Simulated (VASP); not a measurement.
# BaTlN (I4mm) in VASP: relaxation of cell and atoms with PBE

Aim: the relaxation of cell and atoms of BaTlN with PBE.

Program: VASP 6.6.1. These are calculated values, not measurements. Logs are shortened: lines on timing, memory, paths and dates and some standing lists are left out, and cuts for length are marked.

## (1) The cell of the first run

It takes space group I4mm (No. 107, tetragonal). Conventional cell: a = 4.814 Å, b = 4.814 Å, c = 7.672 Å, α = 90.00°, β = 90.00°, γ = 90.00°. Within 2.9 Å of Ba (site symmetry 4mm) lie 1 N at 2.20 Å. Within 2.8 Å of Tl (site symmetry 4mm) lie 1 N at 2.14 Å. N (site symmetry 4mm) has 1 Tl at 2.14 Å and 1 Ba at 2.20 Å within 2.8 Å.

The cell was generated, and may not be a known phase.

## (2) Relaxation of cell and atoms, PBE

Input file INCAR:

```
SYSTEM = BaTlN
PREC = Accurate ; ENCUT = 600
EDIFF = 1E-7 ; ISMEAR = 0
SIGMA = 0.15 ; LREAL = .FALSE.
LASPH = .TRUE. ; NELM = 120
ALGO = Normal ; ISIF = 3
LWAVE = .FALSE. ; LCHARG = .FALSE.
GGA = PE ; IBRION = 2
NSW = 36 ; EDIFFG = -0.08
GGA_COMPAT = .FALSE. ; NELMIN = 4
```

Input file KPOINTS:

```
Automatic mesh
0
G
  4 4 4
  0 0 0
```

Input file POSCAR:

```
BaTlN
1.0
   -2.4071305600      2.4071305600      3.8359859800
    2.4071305600     -2.4071305600      3.8359859800
    2.4071305600      2.4071305600     -3.8359859800
Ba Tl N
1 1 1
Direct
    0.2613375000      0.2613375000      0.0000000000
    0.6965050800      0.6965050800      0.0000000000
    0.9751851900      0.9751851900      0.0000000000
```

Potentials or basis: VASP PAW PBE potentials, release 64 (Ba_sv, Tl_d, N).

Launch:

```sh
> cat potpaw_PBE.64/Ba_sv/POTCAR potpaw_PBE.64/Tl_d/POTCAR potpaw_PBE.64/N/POTCAR > POTCAR
> mpirun -np 1 vasp_std > vasp.out
```

OUTCAR:

```text
SYSTEM = BaTlN
   PREC = Accurate
   ENCUT = 600
   EDIFF = 1E-7
   ISMEAR = 0
   LREAL = .FALSE.
   LASPH = .TRUE.
   NELM = 120
   ISIF = 3
   GGA = PE
   IBRION = 2
   NSW = 36
   EDIFFG = -0.08
   NELMIN = 4

 ion  position               nearest neighbor table
   1  0.261  0.261  0.000-   3 2.20   2 3.34   2 3.44   2 3.44   2 3.44   2 3.44   2 4.33
   2  0.697  0.697  0.000-   3 2.14   1 3.34   1 3.44   1 3.44   1 3.44   1 3.44   1 4.33
   3  0.975  0.975  0.000-   2 2.14   1 2.20

  LATTYP: Found a body centered tetragonal cell.
 ALAT       =     4.8142611200
 C/A-ratio  =     1.5935928212

  Lattice vectors:

 A1 = (  -2.4071305600,   2.4071305600,   3.8359859800)
 A2 = (   2.4071305600,  -2.4071305600,   3.8359859800)
 A3 = (   2.4071305600,   2.4071305600,  -3.8359859800)

Analysis of symmetry for initial positions (statically):
=====================================================================
 Subroutine PRICEL returns:
 Original cell was already a primitive cell.

 Routine SETGRP: Setting up the symmetry group for a
 body centered tetragonal supercell.

 Subroutine GETGRP returns: Found  8 space group operations
 (whereof  8 operations were pure point group operations)
 out of a pool of 16 trial point group operations.

The static configuration has the point symmetry C_4v.

Analysis of symmetry for dynamics (positions and initial velocities):
=====================================================================
 Subroutine PRICEL returns:
 Original cell was already a primitive cell.

 Routine SETGRP: Setting up the symmetry group for a
 body centered tetragonal supercell.

 Subroutine GETGRP returns: Found  8 space group operations
 (whereof  8 operations were pure point group operations)
 out of a pool of 16 trial point group operations.

The dynamic configuration has the point symmetry C_4v.

 Subroutine INISYM returns: Found  8 space group operations
 (whereof  8 operations are pure point group operations),
 and found     1 'primitive' translations

----------------------------------------------------------------------------------------

                                     Primitive cell

  volume of cell :      88.9071

  direct lattice vectors                    reciprocal lattice vectors
    -2.407130560  2.407130560  3.835985980     0.000000000  0.207716195  0.130344585
     2.407130560 -2.407130560  3.835985980     0.207716195  0.000000000  0.130344585
     2.407130560  2.407130560 -3.835985980     0.207716195  0.207716195  0.000000000
[... 78 lines left out ...]
   IBRION =      2    ionic relax: 0-MD 1-quasi-New 2-CG
   NFREE  =      1    steps in history (QN), initial steepest desc. (CG)
   ISIF   =      3    stress and relaxation
   ISYM   =      2    0-nonsym 1-usesym 2-fastsym
   POTIM  = 0.5000    time-step for ionic-motion
   TEBEG  =    0.0;   TEEND  =   0.0 temperature during run
   PSTRESS=    0.0 pullay stress
   NELECT =      28.0000    total number of electrons
   NUPDOWN=      -1.0000    fix difference up-down
   EMIN   =  10.00;   EMAX   =-10.00  energy-range for DOS
   EFERMI =   0.00;   METHOD = LEGACY
   ISMEAR =     0;   SIGMA  =   0.15  broadening in eV -4-tet -1-fermi 0-gaus
   EFERMI_NEDOS =   21; number of points for ismear=-14 and -15
   IALGO  =     38    algorithm
   IMIX   =      4    mixing-type and parameters
     AMIX     =   0.40;   BMIX     =  1.00
     AMIX_MAG =   1.60;   BMIX_MAG =  1.00
  volume/ion in A,a.u.               =      29.64       199.99
  Fermi-wavevector in a.u.,A,eV,Ry     =   1.113821  2.104817 16.879351  1.240597
  Thomas-Fermi vector in A             =   2.250410
   LORBIT       =      0    0 simple, 1 ext, 2 COOP (PROOUT), +10 PAW based schemes
   GGA     = PE    functional components
   LHFCALC =     F    Hartree Fock is set to
   AEXX    =    0.0000 exact exchange contribution
   IVDW    =     0    specifies the selected vdW correction
   LEPSILON=     F    determine dielectric tensor
   LRPA    =     F    only Hartree local field effects (RPA)
 conjugate gradient relaxation of ions
 non-spin polarized calculation
 Gauss-broadening in eV      SIGMA  =   0.15
  energy-cutoff  :      600.00
  volume of cell :       88.91
 maximum number of plane-waves:      2996
 NGX is ok and might be reduce to    42

--------------------------------------- Ionic step        1  -------------------------------------------

 number of electron      28.0000002 magnetization

 Free energy of the ion-electron system (eV)
  ---------------------------------------------------
  ext. energy  EPLUGINS =         0.00000000
  ---------------------------------------------------
  free energy    TOTEN  =       -10.75331981 eV

  energy without entropy =      -10.73372409  energy(sigma->0) =      -10.74352195

------------------------ aborting loop because EDIFF is reached ----------------------------------------

  FORCE on cell =-STRESS in cart. coord.  units (eV):
  Direction    XX          YY          ZZ          XY          YZ          ZX
  --------------------------------------------------------------------------------------
  -------------------------------------------------------------------------------------
  Total        1.8780956      1.8780956      7.9621999      0.0000000      0.0000000      0.0000000
  in kB       33.8448028     33.8448028    143.4852841      0.0000000      0.0000000      0.0000000
  external PRESSURE =      70.3916299 kB  Pullay stress =       0.0000000 kB
[... 92 lines left out ...]
  FREE ENERGIE OF THE ION-ELECTRON SYSTEM (eV)
  ---------------------------------------------------
  free  energy   TOTEN  =       -11.2277579397 eV

  energy  without entropy=      -11.2273942711  energy(sigma->0) =      -11.22757611

[... ionic steps 4 to 10 ...]

--------------------------------------- Ionic step       11  -------------------------------------------

 number of electron      28.0000001 magnetization

------------------------ aborting loop because EDIFF is reached ----------------------------------------
[... 69 lines left out ...]
--------------------------------------- Ionic step       13  -------------------------------------------

 number of electron      28.0000001 magnetization

 Free energy of the ion-electron system (eV)
  ---------------------------------------------------
  ext. energy  EPLUGINS =         0.00000000
  ---------------------------------------------------
  free energy    TOTEN  =       -11.31014227 eV

  energy without entropy =      -11.30972600  energy(sigma->0) =      -11.30993414

 E-fermi :   2.3209     XC(G=0):  -8.0890

 val. band max:        2.0382228644   @ k =   0.2500   0.2500   0.2500
 cond. band min:       2.5927707765   @ k =  -0.2500   0.2500   0.2500
 fundamental gap:      0.5545479121
 Fermi energy:         2.3208832132

 k-point     1 :       0.0000    0.0000    0.0000
  band No.  band energies     occupation
      1     -25.7969      2.00000
      2     -11.3773      2.00000
      3     -11.0872      2.00000
      4     -11.0872      2.00000
      5     -10.5523      2.00000
      6      -9.1353      2.00000
[... 292 lines left out ...]
  FREE ENERGIE OF THE ION-ELECTRON SYSTEM (eV)
  ---------------------------------------------------
  free  energy   TOTEN  =       -11.3101422683 eV

  energy  without entropy=      -11.3097260032  energy(sigma->0) =      -11.30993414

 reached required accuracy - stopping structural energy minimisation
```

OSZICAR:

```text
N       E                     dE             d eps       ncg     rms          rms(c)
DAV:   1     0.180142924556E+03    0.18014E+03   -0.14927E+04   468   0.158E+03
DAV:   2    -0.310871527564E+01   -0.18325E+03   -0.17993E+03   574   0.298E+02
DAV:   3    -0.151474161263E+02   -0.12039E+02   -0.11982E+02   620   0.726E+01
[... 151 lines left out ...]
DAV:   4    -0.113101460249E+02    0.13519E-03   -0.10415E-03   494   0.198E-01    0.326E-02
DAV:   5    -0.113101444625E+02    0.15624E-05   -0.63573E-05   698   0.460E-02    0.153E-02
DAV:   6    -0.113101430709E+02    0.13916E-05   -0.11336E-05   662   0.181E-02    0.527E-03
DAV:   7    -0.113101423087E+02    0.76223E-06   -0.18352E-06   616   0.838E-03    0.122E-03
DAV:   8    -0.113101422683E+02    0.40381E-07   -0.13699E-07   338   0.304E-03
  13 F= -.11310142E+02 E0= -.11309934E+02  d E =-.684829E-03
```

CONTCAR:

```text
BaTlN
   1.00000000000000
    -2.5436125800273794    2.5436125800273794    4.0335021710674912
     2.5436125800273794   -2.5436125800273794    4.0335021710674912
     2.5436125800273794    2.5436125800273794   -4.0335021710674912
  Ba              Tl              N
     1     1     1
Direct
     0.2742782386742210    0.2742782386742210    0.0000000000000000
     0.6992732951850023    0.6992732951850023    0.0000000000000000
     0.9594762361407795    0.9594762361407795    1.0000000000000000

  0.00000000E+00  0.00000000E+00  0.00000000E+00
  0.00000000E+00  0.00000000E+00  0.00000000E+00
  0.00000000E+00  0.00000000E+00  0.00000000E+00
```

Run time: 5.7 min. Hardware: 1 thread of Intel Xeon 8481C, shared host; peak memory 0.28 GiB.

Results:

```yaml
Free_energy: -11.3101 eV
Relaxed_volume: 34.80 Å³/atom
Relaxed_cell: a = 5.405 Å, b = 5.405 Å, c = 5.405 Å, α = 123.85°, β = 123.85°, γ = 83.46°
Space_group_after_relaxing_to_0.1_Å: I4mm (No. 107)
Energy_gained_by_relaxing: 185.6 meV/atom
Ionic_steps: 13
Pressure_after_relaxing: 0.0 GPa
Largest_force_after_relaxing: 0.050 eV/Å
Band_gap_on_the_k_mesh: 0.55 eV (least direct gap 1.00 eV)
```

Forces on the atoms (eV/Å):
```
Ba   0.000  0.000 -0.030
Tl   0.000  0.000  0.050
N    0.000  0.000 -0.020
```

The path:
| step | energy change (eV) | largest force (eV/Å) | pressure (GPa) | volume (Å³) |
| --- | --- | --- | --- | --- |
| 1 | 0.0000 | 2.8525 | 7.04 | 88.91 |
| 2 | -0.2826 | 0.9055 | -3.36 | 106.44 |
| 3 | -0.4744 | 0.9132 | -0.45 | 98.44 |
| 4 | -0.4755 | 0.9482 | -0.22 | 98.00 |
| 5 | -0.5417 | 0.2891 | 1.08 | 99.04 |
| 6 | -0.5426 | 0.1734 | 0.92 | 98.94 |
| 7 | -0.5522 | 0.0806 | 0.17 | 101.55 |
| 8 | -0.5527 | 0.1131 | -0.05 | 102.40 |
| 9 | -0.5549 | 0.1170 | 0.12 | 103.10 |
| 10 | -0.5550 | 0.1232 | 0.15 | 103.21 |
| 11 | -0.5561 | 0.0966 | -0.04 | 104.05 |
| 12 | -0.5561 | 0.1104 | -0.06 | 104.17 |
| 13 | -0.5568 | 0.0496 | 0.03 | 104.39 |

Final structure:
```xyz
3
Lattice="-2.5436 2.5436 4.0335 2.5436 -2.5436 4.0335 2.5436 2.5436 -4.0335" Properties=species:S:1:pos:R:3 pbc="T T T"
Ba    0.0000    0.0000    2.2126
Tl    0.0000    0.0000    5.6410
N     2.5436    2.5436    3.7066
```

Caveat: the volume moved by over 15 % at a fixed basis, so the end points are rough; spin-orbit coupling is left out, which moves the levels of the heavy elements; the relaxation stopped at a loose force limit of 0.08 eV/Å, so its end isn't a converged minimum. A k mesh can miss the band edges.
